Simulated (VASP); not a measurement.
Wanted: the native input for a VASP 6.6.1 run.

| Property | Result |
| --- | --- |
| Task | single point |
| Functional | r2SCAN |
| Potentials or basis | VASP PAW PBE potentials, release 64 (Cd, S) |
| Cutoff | 520 eV |
| k mesh | 12 × 12 × 4 |
| Occupations | gaussian, width 0.05 eV |
| Spin | no spin polarisation |
| Dipole correction | no |
| Further INCAR settings | ALGO = Normal; EDIFF = 1e-06; NBANDS = 26 |

The system is CdS.

```
CELL_PARAMETERS angstrom
4.13480 0.00000 0.00000
-2.06740 3.58084 0.00000
0.00000 0.00000 6.91772
ATOMIC_POSITIONS crystal
Cd 0.33333 0.66667 0.00000
Cd 0.66667 0.33333 0.50000
S 0.33333 0.66667 0.38500
S 0.66667 0.33333 0.88500
```

This cell differs from its parent crystal: strain +0.000 along x and y, +0.025 along z.

These files were run (other wordings do the same):

POSCAR

```
CdS
1.0
    4.1347992034      0.0000000000      0.0000000000
   -2.0673996017      3.5808411497      0.0000000000
    0.0000000000      0.0000000000      6.9177250000
Cd S
2 2
Direct
    0.3333333333      0.6666666667      0.0000000000
    0.6666666667      0.3333333333      0.5000000000
    0.3333333333      0.6666666667      0.3850000000
    0.6666666667      0.3333333333      0.8850000000
```

INCAR.step1

```
SYSTEM = CdS
ALGO = Normal ; EDIFF = 1E-4
ENCUT = 520 ; GGA = PE
ISMEAR = 0 ; LASPH = .True.
LCHARG = .False. ; LREAL = .False.
LWAVE = .True. ; NBANDS = 26
NELM = 80 ; PREC = Accurate
SIGMA = 0.05
```

INCAR.step2

```
SYSTEM = CdS
ALGO = Normal ; EDIFF = 1E-6
ENCUT = 520 ; ISIF = 2
ISMEAR = 0 ; ISTART = 1
LASPH = .True. ; LCHARG = .True.
LELF = .True. ; LMIXTAU = .True.
LREAL = .False. ; LVHAR = .True.
LWAVE = .False. ; METAGGA = R2SCAN
NBANDS = 26 ; NELM = 80
PREC = Accurate ; SIGMA = 0.05
```

KPOINTS

```
k-points
0
Gamma
  12 12 4
  0 0 0
```

Potentials or basis: VASP PAW PBE potentials, release 64 (Cd, S).

Command:

```sh
$ cat potpaw_PBE.64/Cd/POTCAR potpaw_PBE.64/S/POTCAR > POTCAR
$ cp INCAR.step1 INCAR
$ mpirun -np 1 vasp_std > vasp.out
$ cp INCAR.step2 INCAR
$ mpirun -np 1 vasp_std > vasp.out
```

It gave:

```json
{
 "Pressure": "0.2 GPa",
 "Largest force": "0.371 eV/Å",
 "Band gap on the k mesh": "1.59 eV"
}
```

Caveat: the cell differs from its parent crystal (strain +0.000 along x and y, +0.025 along z); the PAW data sets were made with another functional, which shifts forces and pressure a little.

Run time: 4.7 min on 1 thread of Intel(R) Xeon(R) Platinum 8559C (Emerald Rapids) (shared host), peak memory 0.31 GiB.
